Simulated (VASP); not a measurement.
## CaB15N16 (a cell with a defect): relaxation of the atoms with PBE

System: CaB15N16 (a cell with a defect).

```xyz
32
Lattice="-3.6241 3.6241 -3.6241 3.6241 3.6241 3.6241 3.6241 -3.6241 -3.6241" Properties=species:S:1:pos:R:3 pbc="T T T"
B     0.0000    0.0000    0.0000
B     3.6241   -1.8121   -1.8121
B     3.6241    0.0000    0.0000
B     3.6241    1.8121    1.8121
B     1.8121   -1.8121   -3.6241
B     1.8121    1.8121    0.0000
B     1.8121    3.6241    1.8121
B     0.0000    0.0000   -3.6241
B     0.0000    1.8121   -1.8121
B     0.0000    3.6241    0.0000
B     3.6241    1.8121   -1.8121
B    -1.8121    1.8121   -3.6241
B    -1.8121    3.6241   -1.8121
B     1.8121    1.8121   -3.6241
B     1.8121    3.6241   -1.8121
Ca    1.8121    0.0000   -1.8121
N     0.9060   -0.9060   -0.9060
N     0.9060    0.9060    0.9060
N     4.5301   -0.9060   -0.9060
N     4.5301    0.9060    0.9060
N    -0.9060    0.9060   -0.9060
N     2.7181   -0.9060   -2.7181
N     2.7181    0.9060   -0.9060
N     2.7181    2.7181    0.9060
N     0.9060   -0.9060   -4.5301
N     0.9060    0.9060   -2.7181
N     0.9060    2.7181   -0.9060
N     0.9060    4.5301    0.9060
N    -0.9060    0.9060   -4.5301
N    -0.9060    2.7181   -2.7181
N    -0.9060    4.5301   -0.9060
N     2.7181    2.7181   -2.7181
```

| Item | Value |
| --- | --- |
| Program | VASP 6.6.1 |
| Task | relaxation of the atoms |
| Functional | PBE |
| Potentials or basis | VASP PAW PBE potentials, release 64 (B, Ca_sv, N) |
| Cutoff | 520 eV |
| k mesh | 1 × 1 × 1, shifted |
| Occupations | gaussian, width 0.01 eV |
| Spin | no spin polarisation |
| Dipole correction | no |
| Charge | -1 |
| Further INCAR settings | LREAL = Auto; ALGO = Normal; EDIFF = 1e-06; IBRION = 2; EDIFFG = -0.03; NSW = 100; NELECT = 136.0 |

* Largest force after relaxing: 0.007 eV/Å

Forces in eV/Å, atoms in the order of the input:
```
B    0.004  0.005 -0.004
B   -0.004  0.004  0.005
B   -0.004 -0.005 -0.004
B    0.004  0.004 -0.005
B   -0.005  0.004  0.004
B   -0.005 -0.004 -0.004
B    0.000  0.000  0.000
B    0.004 -0.005  0.004
B    0.004 -0.004  0.005
B   -0.004  0.005  0.004
B   -0.004 -0.004 -0.005
B    0.005  0.004 -0.004
B    0.000  0.000  0.000
B    0.005 -0.004  0.004
B    0.000  0.000  0.000
Ca   0.000  0.000  0.000
N    0.001  0.001 -0.001
N    0.001 -0.001  0.001
N    0.001  0.001 -0.001
N    0.001 -0.001  0.001
N   -0.001 -0.001 -0.001
N   -0.001  0.001  0.001
N   -0.001 -0.001 -0.001
N   -0.001  0.001  0.001
N    0.001  0.001 -0.001
N    0.001 -0.001  0.001
N    0.001  0.001 -0.001
N    0.001 -0.001  0.001
N   -0.001 -0.001 -0.001
N   -0.001  0.001  0.001
N   -0.001 -0.001 -0.001
N   -0.001  0.001  0.001
```

Final structure:
```cif
data_structure
_symmetry_space_group_name_H-M 'P 1'
_symmetry_Int_Tables_number 1
_cell_length_a 6.2771
_cell_length_b 6.2771
_cell_length_c 6.2771
_cell_angle_alpha 109.471
_cell_angle_beta 109.471
_cell_angle_gamma 109.471
_cell_volume 190.40
loop_
_atom_site_label
_atom_site_type_symbol
_atom_site_fract_x
_atom_site_fract_y
_atom_site_fract_z
_atom_site_occupancy
B1 B 0.98618 0.98618 0.98971 1
B2 B 0.00353 0.25000 0.76382 1
B3 B 0.00353 0.51382 0.50000 1
B4 B 0.98618 0.73971 0.23618 1
B5 B 0.25000 0.00353 0.76382 1
B6 B 0.25000 0.51382 0.25353 1
B7 B 0.25000 0.75000 0.00000 1
B8 B 0.51382 0.00353 0.50000 1
B9 B 0.51382 0.25000 0.25353 1
B10 B 0.49647 0.49647 0.01029 1
B11 B 0.49647 0.76029 0.74647 1
B12 B 0.73971 0.98618 0.23618 1
B13 B 0.75000 0.25000 0.00000 1
B14 B 0.76029 0.49647 0.74647 1
B15 B 0.75000 0.75000 0.50000 1
Ca1 Ca 0.25000 0.25000 0.50000 1
N1 N 0.93713 0.93713 0.18713 1
N2 N 0.99453 0.25000 0.00675 1
N3 N 0.01223 0.50547 0.75547 1
N4 N 0.99453 0.75675 0.50000 1
N5 N 0.25000 0.99453 0.00675 1
N6 N 0.25000 0.25000 0.81287 1
N7 N 0.25000 0.56287 0.50000 1
N8 N 0.25000 0.75675 0.24453 1
N9 N 0.50547 0.01223 0.75547 1
N10 N 0.56287 0.25000 0.50000 1
N11 N 0.50547 0.50547 0.26223 1
N12 N 0.48777 0.74325 0.99325 1
N13 N 0.75675 0.99453 0.50000 1
N14 N 0.75675 0.25000 0.24453 1
N15 N 0.74325 0.48777 0.99325 1
N16 N 0.74325 0.74325 0.73777 1
```

Levels at points of the mesh, in eV from the Fermi level:
| k point | band 65 | band 66 | band 67 | band 68 | band 69 | band 70 | band 71 | band 72 |
| --- | --- | --- | --- | --- | --- | --- | --- | --- |
| (0.25, 0.25, 0.25) | -0.99 | -0.08 | -0.08 | -0.08 | 5.94 | 5.94 | 6.36 | 6.36 |

Wall time 6.2 min on 1 thread of Intel(R) Xeon(R) Platinum 8488C (Sapphire Rapids) (shared host), peak memory 0.35 GiB.

Caveat: the k points lie up to 1.23 Å⁻¹ apart, too coarse for converged energies, forces and pressures; the cell carries a net charge on a neutralising background, which shifts energy and pressure; the cell is charged against a uniform background, so pressure and absolute levels hang on convention.
